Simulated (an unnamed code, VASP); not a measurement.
Two plane-wave programs on Ti4Se

INCAR

```
SYSTEM = Ti4Se
PREC     = Accurate       ! precision mode
ENCUT    = 600            ! plane-wave cutoff, eV
EDIFF    = 1E-7           ! SCF threshold, eV
ISMEAR   = 0              ! smearing method
SIGMA    = 0.1            ! smearing width, eV
LREAL    = .FALSE.        ! projectors in reciprocal space
LASPH    = .TRUE.         ! aspherical terms in the spheres
NELM     = 150            ! most SCF steps
ALGO     = Normal         ! electronic algorithm
ISIF     = 3              ! what is computed and relaxed
LWAVE    = .FALSE.        ! write WAVECAR
LCHARG   = .FALSE.        ! write CHGCAR
ISPIN    = 2              ! spin polarisation
MAGMOM   = 0 0 0 0.39 0   ! initial moments
LORBIT   = 11             ! projections on sites
LMAXMIX  = 4              ! l up to which the mixer works
GGA      = PE             ! functional
IBRION   = 2              ! ionic algorithm
NSW      = 100            ! ionic steps
EDIFFG   = -0.01          ! ionic threshold
KPAR     = 4
```

The input KPOINTS:

```
Automatic mesh
0
G
  8 8 8
  0 0 0
```

File POSCAR:

```
Ti4Se
1.0
    4.6540355121      0.0000000000      0.0000000000
    0.0000000000      4.6540355121      0.0000000000
    0.0000000000      0.0000000000      4.6540355121
Ti Se
4 1
Direct
    0.5000000000      0.0000000000      0.0000000000
    0.0000000000      0.5000000000      0.0000000000
    0.0000000000      0.0000000000      0.5000000000
    0.5000000000      0.5000000000      0.5000000000
    0.0000000000      0.0000000000      0.0000000000
```

Input for the unnamed code:

```yaml
crystal:
  lattice:
    - [4.6540355121, 0.0, 0.0]
    - [0.0, 4.6540355121, 0.0]
    - [0.0, 0.0, 4.6540355121]
  atoms:
    - { symbol: Ti, position: [0.5, 0.0, 0.0] }
    - { symbol: Ti, position: [0.0, 0.5, 0.0] }
    - { symbol: Ti, position: [0.0, 0.0, 0.5] }
    - { symbol: Ti, position: [0.5, 0.5, 0.5], spin: 0.39 }
    - { symbol: Se, position: [0.0, 0.0, 0.0] }
basis:
  ecutwfc: 420
kpoints:
  mp_grid: { grid: [8, 8, 8] }
hamiltonian:
  xc: pbe
scf:
  occupations: { method: gaussian, width: 0.1 }
output:
  forces: true
  stress: true
  eigenvalues: true
  populations: true
magnetization:
  spin_polarized: true
relax:
  adjacent_minimum: "off"
  f_tol: 0.01
  max_steps: 80
  cell: { stress_tol: 0.05 }
```

Alike in both runs: task relaxation of cell and atoms; functional PBE; k mesh 8 × 8 × 8; occupations gaussian, width 0.1 eV; collinear spin.

|  | VASP | unnamed code |
| --- | --- | --- |
| version | VASP 6.6.1 | unnamed code |
| potentials or method | VASP PAW PBE potentials, release 64 (Ti_sv, Se) | scalar-relativistic, plane waves, PAW |
| plane-wave cutoff (eV) | 600 | 420 |
| valence electrons in the cell | 54 | 64 |

|  | VASP | unnamed code | unnamed code less VASP |
| --- | --- | --- | --- |
| gap on the k mesh at the Fermi level, each at its own relaxed structure (eV) | none | none | - |
| net moment per atom (μB) | 0.00 | 0.00 | 0.000 |
| relaxed volume (Å³/atom) | 20.13 | 20.10 | -0.034 |
| relaxed length of the cell vector where the two differ most in proportion (Å) | 4.652 | 4.649 | -0.0026 |

A gap of «none» marks a metal or a gap that the smearing closes. VASP's potentials hold 54 valence electrons a cell and the unnamed code's 64, so a difference there can come from the potentials and not from the codes. The unnamed code's warnings: seeded moment not kept.

Time and hardware:

|  | unnamed code | VASP |
| --- | --- | --- |
| wall time | 68 s | not given |
| run on | 1 thread | 4 cores (one MPI rank each) |
| processor | Arm Neoverse V2 | virtual AMD Turin |
| launch command | `dft run input.yaml --threads 1 --pin off --max-ram 2560MiB --backend cpu --events-out ev --progress --plain --runs-dir out` | `mpirun -np 4 vasp_std > vasp.out` |

Each run was timed once on a shared host, so it is rough. The unnamed code's time covers its whole relaxation, of 3 steps. The unnamed code was a development build.
